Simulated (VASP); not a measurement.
# Ga2SeS3 (Cmmm) in VASP: single point with PBE

Aim: the single point of Ga2SeS3 with PBE.

Program: VASP 6.6.1. These are calculated values, not measurements. Logs are shortened: lines on timing, memory, paths and dates and some standing lists are left out, and cuts for length are marked.

**1. The cell of the first run**

Symmetry: Cmmm, No. 65, orthorhombic system. Conventional cell: a = 7.046 Å, b = 8.132 Å, c = 4.837 Å, α = 90.00°, β = 90.00°, γ = 90.00°. Ga (site symmetry m2m) has 1 Ga at 2.62 Å and 1 Se at 2.76 Å and 4 S at 2.98 Å within 3.5 Å. Se (site symmetry mmm) has 2 S at 2.42 Å and 2 Ga at 2.76 Å within 3.2 Å. Within 3.0 Å of S (site symmetry 2mm) lie 2 S at 2.29 to 2.38 Å and 4 Ga at 2.98 Å. S (site symmetry mmm) has 2 S at 2.38 Å and 2 Se at 2.42 Å within 3.1 Å.

The cell was generated, and may not be a known phase.

**2. Single point, PBE**

Contents of INCAR:

```
SYSTEM = Ga2SeS3
PREC = Accurate ; ENCUT = 500
EDIFF = 1E-6 ; ISMEAR = 0
SIGMA = 0.15 ; LREAL = .FALSE.
LASPH = .TRUE. ; NELM = 120
ALGO = Normal ; ISIF = 2
LWAVE = .FALSE. ; LCHARG = .FALSE.
GGA = PE ; NBANDS = 34
GGA_COMPAT = .FALSE.
```

Contents of KPOINTS:

```
regular mesh
0
G
  2 2 3
  0 0 0
```

Contents of POSCAR:

```
Ga2SeS3
1.0
    4.0662190139     -3.5232118433      0.0000000000
    4.0662190139      3.5232118433      0.0000000000
    0.0000000000      0.0000000000      4.8368646168
Ga Se S
2 1 3
Direct
    0.3389197241      0.3389197241      0.0000000000
    0.6610802759      0.6610802759      0.0000000000
    0.0000000000      0.0000000000      0.0000000000
    0.3371783186      0.6628216814      0.5000000000
    0.6628216814      0.3371783186      0.5000000000
    0.0000000000      0.0000000000      0.5000000000
```

Potentials or basis: VASP PAW PBE potentials, release 64 (Ga_d, Se, S).

On the command line:

```
> cat potpaw_PBE.64/Ga_d/POTCAR potpaw_PBE.64/Se/POTCAR potpaw_PBE.64/S/POTCAR > POTCAR
> mpirun -np 1 vasp_std > vasp.out
```

OUTCAR:

```text
SYSTEM = Ga2SeS3
   PREC = Accurate
   ENCUT = 500
   EDIFF = 1E-6
   ISMEAR = 0
   LREAL = .FALSE.
   LASPH = .TRUE.
   NELM = 120
   ISIF = 2
   GGA = PE

 ion  position               nearest neighbor table
   1  0.339  0.339  0.000-   2 2.62   3 2.76
   2  0.661  0.661  0.000-   1 2.62   3 2.76
   3  0.000  0.000  0.000-   6 2.42   6 2.42   1 2.76   2 2.76
   4  0.337  0.663  0.500-   5 2.29   6 2.38
   5  0.663  0.337  0.500-   4 2.29   6 2.38
   6  0.000  0.000  0.500-   4 2.38   5 2.38   3 2.42   3 2.42

  LATTYP: Found a base centered orthorhombic cell.
 ALAT       =     7.0464236866
 B/A-ratio  =     1.1541227706
 C/A-ratio  =     0.6864282978

  Lattice vectors:

 A1 = (  -4.0662190139,  -3.5232118433,   0.0000000000)
 A2 = (   4.0662190139,  -3.5232118433,   0.0000000000)
 A3 = (   0.0000000000,   0.0000000000,   4.8368646168)

Analysis of symmetry for initial positions (statically):
=====================================================================
 Subroutine PRICEL returns:
 Original cell was already a primitive cell.

 Routine SETGRP: Setting up the symmetry group for a
 base centered orthorhombic supercell.

 Subroutine GETGRP returns: Found  8 space group operations
 (whereof  8 operations were pure point group operations)
 out of a pool of  8 trial point group operations.

The static configuration has the point symmetry D_2h.

Analysis of symmetry for dynamics (positions and initial velocities):
=====================================================================
 Subroutine PRICEL returns:
 Original cell was already a primitive cell.

 Routine SETGRP: Setting up the symmetry group for a
 base centered orthorhombic supercell.

 Subroutine GETGRP returns: Found  8 space group operations
 (whereof  8 operations were pure point group operations)
 out of a pool of  8 trial point group operations.

The dynamic configuration has the point symmetry D_2h.

 Subroutine INISYM returns: Found  8 space group operations
 (whereof  8 operations are pure point group operations),
 and found     1 'primitive' translations

----------------------------------------------------------------------------------------

                                     Primitive cell

  volume of cell :     138.5873

  direct lattice vectors                    reciprocal lattice vectors
     4.066219014 -3.523211843  0.000000000     0.122964355 -0.141915963  0.000000000
     4.066219014  3.523211843  0.000000000     0.122964355  0.141915963  0.000000000
     0.000000000  0.000000000  4.836864617     0.000000000  0.000000000  0.206745501

  length of vectors
     5.380256384  5.380256384  4.836864617     0.187777456  0.187777456  0.206745501

  position of ions in fractional coordinates (direct lattice)
     0.338919724  0.338919724  0.000000000
     0.661080276  0.661080276  0.000000000
     0.000000000  0.000000000  0.000000000
     0.337178319  0.662821681  0.500000000
     0.662821681  0.337178319  0.500000000
     0.000000000  0.000000000  0.500000000

  ion indices of the primitive-cell ions
   primitive index   ion index
                 1           1
                 2           2
                 3           3
                 4           4
                 5           5
                 6           6

----------------------------------------------------------------------------------------

 KPOINTS: regular mesh

Automatic generation of k-mesh.
 Grid dimensions read from file:
 generate k-points for:    2    2    3

 Generating k-lattice:

  Cartesian coordinates                     Fractional coordinates (reciprocal lattice)
     0.061482178 -0.070957981  0.000000000     0.500000000  0.000000000  0.000000000
     0.061482178  0.070957981  0.000000000     0.000000000  0.500000000  0.000000000
     0.000000000  0.000000000  0.068915167     0.000000000  0.000000000  0.333333333

  Length of vectors
     0.093888728  0.093888728  0.068915167

  Shift w.r.t. Gamma in fractional coordinates (k-lattice)
     0.000000000  0.000000000  0.000000000

 Subroutine IBZKPT returns following result:
 ===========================================

 Found      6 irreducible k-points:

 Following reciprocal coordinates:
            Coordinates               Weight
  0.000000  0.000000  0.000000      1.000000
  0.500000  0.000000  0.000000      2.000000
  0.500000  0.500000  0.000000      1.000000
  0.000000  0.000000  0.333333      2.000000
  0.500000  0.000000  0.333333      4.000000
  0.500000  0.500000  0.333333      2.000000
   k-points           NKPTS =      6   k-points in BZ     NKDIM =      6   number of bands    NBANDS=     34
   number of dos      NEDOS =    301   number of ions     NIONS =      6
   total plane-waves  NPLWV =  57600
   dimension x,y,z NGX =    40 NGY =   40 NGZ =   36
   dimension x,y,z NGXF=    80 NGYF=   80 NGZF=   72
   ions per type =               2   1   3
   NGX,Y,Z   is equivalent  to a cutoff of  12.36, 12.36, 12.37 a.u.
   NGXF,Y,Z  is equivalent  to a cutoff of  24.72, 24.72, 24.75 a.u.
 SYSTEM =  Ga2SeS3
   PREC   = accura    normal or accurate (medium, high low for compatibility)
   ISTART =      0    job   : 0-new  1-cont  2-samecut
   ICHARG =      2    charge: 1-file 2-atom 10-const
   ISPIN  =      1    spin polarized calculation?
   LNONCOLLINEAR =      F non collinear calculations
   LSORBIT =      F    spin-orbit coupling
   LASPH  =      T    aspherical Exc in radial PAW
   ENCUT  =  500.0 eV  36.75 Ry    6.06 a.u.   9.81  9.81  8.82*2*pi/ulx,y,z
   NELM   =    120;   NELMIN=  2; NELMDL= -5     # of ELM steps
   EDIFF  = 0.1E-05   stopping-criterion for ELM
   LREAL  =      F    real-space projection
   EDIFFG = 0.1E-04   stopping-criterion for IOM
   NSW    =      0    number of steps for IOM
   IBRION =     -1    ionic relax: 0-MD 1-quasi-New 2-CG
   NFREE  =      0    steps in history (QN), initial steepest desc. (CG)
   ISIF   =      2    stress and relaxation
   ISYM   =      2    0-nonsym 1-usesym 2-fastsym
   POTIM  = 0.5000    time-step for ionic-motion
   TEBEG  =    0.0;   TEEND  =   0.0 temperature during run
   PSTRESS=    0.0 pullay stress
   NELECT =      50.0000    total number of electrons
   NUPDOWN=      -1.0000    fix difference up-down
   EMIN   =  10.00;   EMAX   =-10.00  energy-range for DOS
   EFERMI =   0.00;   METHOD = LEGACY
   ISMEAR =     0;   SIGMA  =   0.15  broadening in eV -4-tet -1-fermi 0-gaus
   EFERMI_NEDOS =   21; number of points for ismear=-14 and -15
   IALGO  =     38    algorithm
   IMIX   =      4    mixing-type and parameters
     AMIX     =   0.40;   BMIX     =  1.00
     AMIX_MAG =   1.60;   BMIX_MAG =  1.00
  volume/ion in A,a.u.               =      23.10       155.87
  Fermi-wavevector in a.u.,A,eV,Ry     =   1.165441  2.202364 18.480155  1.358253
  Thomas-Fermi vector in A             =   2.301967
   LORBIT       =      0    0 simple, 1 ext, 2 COOP (PROOUT), +10 PAW based schemes
   GGA     = PE    functional components
   LHFCALC =     F    Hartree Fock is set to
   AEXX    =    0.0000 exact exchange contribution
   IVDW    =     0    specifies the selected vdW correction
   LEPSILON=     F    determine dielectric tensor
   LRPA    =     F    only Hartree local field effects (RPA)
 non-spin polarized calculation
 Gauss-broadening in eV      SIGMA  =   0.15
  energy-cutoff  :      500.00
  volume of cell :      138.59
 maximum number of plane-waves:      3558
 NGX is ok and might be reduce to    40

 number of electron      50.0000006 magnetization

 Free energy of the ion-electron system (eV)
  ---------------------------------------------------
  ext. energy  EPLUGINS =         0.00000000
  ---------------------------------------------------
  free energy    TOTEN  =       -20.47701263 eV

  energy without entropy =      -20.43245809  energy(sigma->0) =      -20.45473536

 E-fermi :   3.5791     XC(G=0):  -9.3449

 val. band max:        3.5545203920   @ k =   0.5000   0.5000   0.3333
 cond. band min:       3.9057815416   @ k =   0.5000   0.5000   0.3333
 fundamental gap:      0.3512611495
 Fermi energy:         3.5791071400

 k-point     1 :       0.0000    0.0000    0.0000
  band No.  band energies     occupation
      1     -12.1306      2.00000
      2     -11.1814      2.00000
      3     -11.0751      2.00000
      4     -11.0729      2.00000
      5     -11.0530      2.00000
      6     -11.0166      2.00000
[... 26 lines left out ...]
     33       9.8208      0.00000
     34      10.0756      0.00000

 k-point     2 :       0.5000    0.0000    0.0000
  band No.  band energies     occupation
      1     -11.9384      2.00000
      2     -11.1843      2.00000
      3     -11.0727      2.00000
      4     -11.0725      2.00000
      5     -11.0699      2.00000
      6     -11.0207      2.00000
[... 26 lines left out ...]
     33       8.9098      0.00000
     34       9.3765      0.00000

 k-point     3 :       0.5000    0.5000    0.0000
  band No.  band energies     occupation
      1     -12.0255      2.00000
      2     -11.1577      2.00000
      3     -11.0748      2.00000
      4     -11.0739      2.00000
      5     -11.0473      2.00000
      6     -11.0246      2.00000
[... 26 lines left out ...]
     33       9.7708      0.00000
     34      10.9077      0.00000

 k-point     4 :       0.0000    0.0000    0.3333
  band No.  band energies     occupation
      1     -11.6493      2.00000
      2     -11.1987      2.00000
      3     -11.0834      2.00000
      4     -11.0718      2.00000
      5     -11.0338      2.00000
      6     -11.0242      2.00000
[... 26 lines left out ...]
     33       9.7111      0.00000
     34       9.7811      0.00000

 k-point     5 :       0.5000    0.0000    0.3333
  band No.  band energies     occupation
      1     -11.3976      2.00000
      2     -11.1837      2.00000
      3     -11.1374      2.00000
      4     -11.0679      2.00000
      5     -11.0276      2.00000
      6     -11.0237      2.00000
[... 26 lines left out ...]
     33       8.4033      0.00000
     34       9.9134      0.00000

 k-point     6 :       0.5000    0.5000    0.3333
  band No.  band energies     occupation
      1     -11.5858      2.00000
      2     -11.2035      2.00000
      3     -11.0729      2.00000
      4     -11.0346      2.00000
      5     -11.0208      2.00000
      6     -11.0146      2.00000
[... 26 lines left out ...]
     33       9.7177      0.00000
     34      10.7874      0.00000

------------------------ aborting loop because EDIFF is reached ----------------------------------------

  FORCE on cell =-STRESS in cart. coord.  units (eV):
  Direction    XX          YY          ZZ          XY          YZ          ZX
  --------------------------------------------------------------------------------------
  -------------------------------------------------------------------------------------
  Total        0.5853450     -0.7565264      0.1174344      0.0000000      0.0000000      0.0000000
  in kB        6.7670444     -8.7460354      1.3576333      0.0000000      0.0000000      0.0000000
  external PRESSURE =      -0.2071192 kB  Pullay stress =       0.0000000 kB

 VOLUME and BASIS-vectors are now :
 -----------------------------------------------------------------------------
  energy-cutoff  :      500.00
  volume of cell :      138.59
      direct lattice vectors                 reciprocal lattice vectors
     4.066219014 -3.523211843  0.000000000     0.122964355 -0.141915963  0.000000000
     4.066219014  3.523211843  0.000000000     0.122964355  0.141915963  0.000000000
     0.000000000  0.000000000  4.836864617     0.000000000  0.000000000  0.206745501

 POSITION                                       TOTAL-FORCE (eV/Angst)
 -----------------------------------------------------------------------------------
      2.75624      0.00000      0.00000        -0.040292      0.000000     -0.000000
      5.37619      0.00000      0.00000         0.040292      0.000000     -0.000000
      0.00000      0.00000      0.00000         0.000000      0.000000     -0.000000
      4.06622      1.14731      2.41843         0.000000     -0.037494     -0.000000
      4.06622     -1.14731      2.41843         0.000000      0.037494      0.000000
      0.00000      0.00000      2.41843        -0.000000      0.000000     -0.000000
 -----------------------------------------------------------------------------------
    total drift:                                0.000000      0.000000      0.000000

  FREE ENERGIE OF THE ION-ELECTRON SYSTEM (eV)
  ---------------------------------------------------
  free  energy   TOTEN  =       -20.4770126346 eV

  energy  without entropy=      -20.4324580947  energy(sigma->0) =      -20.45473536
```

Run time: 32 s. Hardware: 1 thread of Intel Xeon (Emerald Rapids), shared host; peak memory 0.23 GiB.

What came out:

```yaml
Free_energy: -20.4770 eV
Pressure: 0.0 GPa
Largest_force: 0.040 eV/Å
Band_gap_on_the_k_mesh: zero (bands 25 and 26 overlap by 0.16 eV)
```

Forces on the atoms (eV/Å):
```
Ga  -0.040  0.000  0.000
Ga   0.040  0.000  0.000
Se   0.000  0.000  0.000
S    0.000 -0.037  0.000
S    0.000  0.037  0.000
S    0.000  0.000  0.000
```

Caveat: the k points lie up to 0.59 Å⁻¹ apart.

The gap in the log of VASP goes by the Fermi energy; the results here count the filled bands.